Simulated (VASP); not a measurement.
# P2OsRh2 in VASP: single point with r2SCAN

Aim: the single point of P2OsRh2 with r2SCAN.

All numbers are computed with VASP 6.6.1; they aren't measurements. Logs are shortened: lines on timing, memory, paths and dates and some standing lists are left out, and cuts for length are marked.

### Step 1. The cell of the first run

The cell holds a disordered packing, 10 atoms: a = 5.625 Å, b = 5.076 Å, c = 4.911 Å, α = 79.65°, β = 81.77°, γ = 92.70°.

### Step 2. Single point, r2SCAN

Input file POSCAR:

```
P2OsRh2
1.0
    5.6206850000      0.2246340000     -0.0230120000
   -0.4413310000      5.0564150000     -0.0627400000
    0.6829370000      1.0045190000      4.7582450000
P Rh Os
4 4 2
Direct
    0.4492960000      0.0111240000      0.5226440000
    0.5385790000      0.6361570000      0.4049190000
    0.3696930000      0.2071510000      0.1032730000
    0.1973550000      0.4413720000      0.3853860000
    0.6925000000      0.3058170000      0.7293660000
    0.8416870000      0.2252850000      0.2341180000
    0.9253060000      0.7602230000      0.4908320000
    0.1007190000      0.1173470000      0.7987360000
    0.5845090000      0.7402950000      0.9088600000
    0.1315940000      0.6057070000      0.9223500000
```

Input file INCAR.step1:

```
PREC = Accurate
ENCUT = 520
ISMEAR = -1
SIGMA = 0.1
LREAL = False
LASPH = True
NELM = 80
NBANDS = 59
GGA = PE
ALGO = Normal
EDIFF = 1E-4
LWAVE = True
LCHARG = False
```

Input file INCAR.step2:

```
PREC = Accurate
ENCUT = 520
EDIFF = 1E-6
ISMEAR = -1
SIGMA = 0.1
LREAL = False
LASPH = True
NELM = 80
ALGO = Normal
ISIF = 2
LWAVE = False
LCHARG = False
METAGGA = R2SCAN
LMIXTAU = True
NBANDS = 59
ISTART = 1
```

Input file KPOINTS:

```
Automatic mesh
0
Gamma
  3 4 4
  0 0 0.5
```

Potentials or basis: VASP PAW PBE potentials, release 64 (P, Rh_pv, Os).

On the command line:

```sh
$ cat potpaw_PBE.64/P/POTCAR potpaw_PBE.64/Rh_pv/POTCAR potpaw_PBE.64/Os/POTCAR > POTCAR
$ cp INCAR.step1 INCAR
$ mpirun -np 1 vasp_std > vasp.out
$ cp INCAR.step2 INCAR
$ mpirun -np 1 vasp_std > vasp.out
```

OUTCAR:

```text
PREC = Accurate
   ENCUT = 520
   EDIFF = 1E-6
   ISMEAR = -1
   LREAL = False
   LASPH = True
   NELM = 80
   ISIF = 2
   METAGGA = R2SCAN
   ISTART = 1

 ion  position               nearest neighbor table
   1  0.449  0.011  0.523-   2 2.15   3 2.24   8 2.36   9 2.37   5 2.43   6 2.53   4 2.70  10 2.91
                             7 3.01
   2  0.539  0.636  0.405-   4 2.14   1 2.15   7 2.35   9 2.37   5 2.38   9 2.67   6 2.92  10 3.14

   3  0.370  0.207  0.103-   4 2.14   1 2.24   5 2.36   8 2.36  10 2.57   6 2.82   9 2.85   9 2.96
                             6 2.96
   4  0.197  0.441  0.385-   2 2.14   3 2.14   8 2.35   7 2.35  10 2.36   6 2.50   1 2.70  10 2.89
                             5 3.07   9 3.08
   5  0.693  0.306  0.729-   3 2.36   2 2.38   1 2.43   6 2.57   8 2.57   9 2.58   7 2.59   6 2.70
                             9 2.86   4 3.07  10 3.19
   6  0.842  0.225  0.234-   4 2.50   1 2.53   7 2.57   5 2.57   8 2.57  10 2.58   5 2.70   3 2.82
                             2 2.92   3 2.96   7 3.23   8 3.29   9 3.32
   7  0.925  0.760  0.491-   2 2.35   4 2.35   6 2.57  10 2.58   9 2.58   5 2.59   8 2.79   1 3.01
                            10 3.11   6 3.23
   8  0.101  0.117  0.799-   4 2.35   3 2.36   1 2.36   6 2.57   5 2.57  10 2.58  10 2.66   7 2.79
                             6 3.29   9 3.32
   9  0.585  0.740  0.909-   2 2.37   1 2.37   7 2.58   5 2.58  10 2.59   2 2.67   3 2.85   5 2.86
                             3 2.96   4 3.08  10 3.19   6 3.32   8 3.32
  10  0.132  0.606  0.922-   4 2.36   3 2.57   7 2.58   8 2.58   6 2.58   9 2.59   8 2.66   4 2.89
                             1 2.91   7 3.11   2 3.14   5 3.19   9 3.19

  LATTYP: Found a triclinic cell.
 ALAT       =     5.0760262028
 B/A-ratio  =     2.4462606865
 C/A-ratio  =     3.2772854343
 COS(alpha) =     0.0053776807
 COS(beta)  =     0.6314914095
 COS(gamma) =     0.7678200673

  Lattice vectors:

 A1 = (   0.4413310000,  -5.0564150000,   0.0627400000)
 A2 = (   7.1862840000,  -8.8836770000,   4.8607130000)
 A3 = ( -11.0416450000, -11.5666170000,  -4.5867410000)

Analysis of symmetry for initial positions (statically):
=====================================================================
 Subroutine PRICEL returns:
 Original cell was already a primitive cell.

 Routine SETGRP: Setting up the symmetry group for a
 triclinic supercell.

 Subroutine GETGRP returns: Found  1 space group operations
 (whereof  1 operations were pure point group operations)
 out of a pool of  2 trial point group operations.
[... 136 lines left out ...]
   ISIF   =      2    stress and relaxation
   ISYM   =      2    0-nonsym 1-usesym 2-fastsym
   POTIM  = 0.5000    time-step for ionic-motion
   TEBEG  =    0.0;   TEEND  =   0.0 temperature during run
   PSTRESS=    0.0 pullay stress
   NELECT =      96.0000    total number of electrons
   NUPDOWN=      -1.0000    fix difference up-down
   EMIN   =  10.00;   EMAX   =-10.00  energy-range for DOS
   EFERMI =   0.00;   METHOD = LEGACY
   ISMEAR =    -1;   SIGMA  =   0.10  broadening in eV -4-tet -1-fermi 0-gaus
   EFERMI_NEDOS =   21; number of points for ismear=-14 and -15
   IALGO  =     38    algorithm
   IMIX   =      4    mixing-type and parameters
     AMIX     =   0.40;   BMIX     =  1.00
     AMIX_MAG =   1.60;   BMIX_MAG =  1.00
  volume/ion in A,a.u.               =      13.61        91.87
  Fermi-wavevector in a.u.,A,eV,Ry     =   1.457155  2.753623 28.889252  2.123300
  Thomas-Fermi vector in A             =   2.573989
   LORBIT       =      0    0 simple, 1 ext, 2 COOP (PROOUT), +10 PAW based schemes
   METAGGA = R2SCAN    functional components
   LHFCALC =     F    Hartree Fock is set to
   AEXX    =    0.0000 exact exchange contribution
   IVDW    =     0    specifies the selected vdW correction
   LEPSILON=     F    determine dielectric tensor
   LRPA    =     F    only Hartree local field effects (RPA)
 non-spin polarized calculation
  energy-cutoff  :      520.00
  volume of cell :      136.14
 maximum number of plane-waves:      3692
 NGX is ok and might be reduce to    42

 number of electron      96.0000006 magnetization

 Free energy of the ion-electron system (eV)
  ---------------------------------------------------
  ext. energy  EPLUGINS =         0.00000000
  ---------------------------------------------------
  free energy    TOTEN  =      -235.19632730 eV

  energy without entropy =     -234.93489179  energy(sigma->0) =     -235.06560954

 E-fermi :  10.9217     XC(G=0): -14.0197

 val. band max:       10.9074220873   @ k =   0.0000  -0.0000   0.3750
 cond. band min:      10.9357200817   @ k =  -0.0000   0.5000   0.1250
 fundamental gap:      0.0282979943
 Fermi energy:        10.9217201917

 k-point     1 :       0.0000   -0.0000    0.1250
  band No.  band energies     occupation
      1     -37.6233      2.00000
      2     -37.5320      2.00000
      3     -37.5152      2.00000
      4     -37.4478      2.00000
      5     -37.3812      2.00000
      6     -37.2499      2.00000
[... 1477 lines left out ...]
     58      15.1213      0.00000
     59      15.5227      0.00000

------------------------ aborting loop because EDIFF is reached ----------------------------------------

  FORCE on cell =-STRESS in cart. coord.  units (eV):
  Direction    XX          YY          ZZ          XY          YZ          ZX
  --------------------------------------------------------------------------------------
  -------------------------------------------------------------------------------------
  Total        8.6280107     11.7246912     11.0766836     -3.5470518      0.5012016     -4.2534221
  in kB      101.5412719    137.9854641    130.3591960    -41.7445189      5.8985375    -50.0576442
  external PRESSURE =     123.2953107 kB  Pullay stress =       0.0000000 kB

 VOLUME and BASIS-vectors are now :
 -----------------------------------------------------------------------------
  energy-cutoff  :      520.00
  volume of cell :      136.14
      direct lattice vectors                 reciprocal lattice vectors
     5.620685000  0.224634000 -0.023012000     0.177193173  0.015110527 -0.028622020
    -0.441331000  5.056415000 -0.062740000    -0.008021136  0.196567863 -0.040346435
     0.682937000  1.004519000  4.758245000     0.000751185  0.002664930  0.209491107

 POSITION                                       TOTAL-FORCE (eV/Angst)
 -----------------------------------------------------------------------------------
      2.87737      0.68218      2.47583         0.415531      0.311369      1.159482
      3.02296      3.74441      1.87440         1.600403     -0.001345     -0.998701
      2.05703      1.23423      0.46989         0.496142     -0.466461     -2.663423
      1.17767      2.66322      1.80153        -2.871203      1.078176      1.142064
      4.25547      2.43456      3.43538        -1.342608     -1.044998      1.213166
      4.79132      1.56338      1.08049        -1.031721      0.173483      0.574910
      5.20055      4.54491      2.26651         0.719910      0.297392     -1.755655
      1.05981      1.41833      3.79090         0.916969     -0.911529     -0.523204
      3.57932      4.78751      4.26468         0.572877      0.457662      0.788431
      1.10224      4.01878      4.34774         0.523701      0.106250      1.062930
 -----------------------------------------------------------------------------------
    total drift:                               -0.000170      0.000349     -0.000740

  FREE ENERGIE OF THE ION-ELECTRON SYSTEM (eV)
  ---------------------------------------------------
  free  energy   TOTEN  =      -235.1963272952 eV

  energy  without entropy=     -234.9348917922  energy(sigma->0) =     -235.06560954
```

OSZICAR.step1:

```text
N       E                     dE             d eps       ncg     rms          rms(c)
DAV:   1     0.105629169437E+04    0.10563E+04   -0.53252E+04  3024   0.169E+03
DAV:   2    -0.964284438727E+00   -0.10573E+04   -0.10210E+04  2899   0.530E+02
DAV:   3    -0.703538986666E+02   -0.69390E+02   -0.64114E+02  3597   0.125E+02
DAV:   4    -0.731457502391E+02   -0.27919E+01   -0.27238E+01  3352   0.232E+01
DAV:   5    -0.732240052403E+02   -0.78255E-01   -0.77989E-01  3560   0.404E+00    0.358E+01
DAV:   6    -0.713500311587E+02    0.18740E+01   -0.19101E+01  3871   0.237E+01    0.167E+01
DAV:   7    -0.724105883034E+02   -0.10606E+01   -0.15468E+01  3983   0.281E+01    0.182E+01
DAV:   8    -0.700796144346E+02    0.23310E+01   -0.54938E+00  3608   0.185E+01    0.704E+00
DAV:   9    -0.700336394049E+02    0.45975E-01   -0.15353E+00  3284   0.919E+00    0.356E+00
DAV:  10    -0.699094750761E+02    0.12416E+00   -0.40005E-01  3391   0.524E+00    0.909E-01
DAV:  11    -0.699099606588E+02   -0.48558E-03   -0.42624E-02  3629   0.151E+00    0.725E-01
DAV:  12    -0.699067553518E+02    0.32053E-02   -0.11126E-02  3717   0.993E-01    0.513E-01
DAV:  13    -0.699066873418E+02    0.68010E-04   -0.31187E-03  3341   0.371E-01    0.174E-01
DAV:  14    -0.699067726370E+02   -0.85295E-04   -0.17166E-03  3312   0.407E-01    0.160E-01
DAV:  15    -0.699064903198E+02    0.28232E-03   -0.69704E-04  2696   0.271E-01    0.471E-02
DAV:  16    -0.699064897997E+02    0.52011E-06   -0.76388E-05  1608   0.819E-02
   1 F= -.69906490E+02 E0= -.69767287E+02  d E =-.278406E+00
```

Wall time 7.4 min (1 thread of Intel Xeon 6975P-C (Granite Rapids), shared host); peak memory 0.36 GiB.

Results:

- Free energy: -235.1963 eV
- Pressure: 12.3 GPa
- Largest force: 3.273 eV/Å
- Band gap on the k mesh: zero (bands 48 and 49 overlap by 0.05 eV)

Forces on the atoms (eV/Å):
```
P    0.416  0.311  1.159
P    1.600 -0.001 -0.999
P    0.496 -0.466 -2.663
P   -2.871  1.078  1.142
Rh  -1.343 -1.045  1.213
Rh  -1.032  0.173  0.575
Rh   0.720  0.297 -1.756
Rh   0.917 -0.912 -0.523
Os   0.573  0.458  0.788
Os   0.524  0.106  1.063
```

Stress tensor (GPa, compression positive):
```
10.15 -4.17 -5.01
-4.17 13.80  0.59
-5.01  0.59 13.04
```

Caveat: the k points lie up to 0.38 Å⁻¹ apart; the PAW data sets were made with another functional, which shifts forces and pressure a little; spin-orbit coupling is left out, which moves the levels of the heavy elements.

The gap in the log of VASP goes by the Fermi energy; the results here count the filled bands.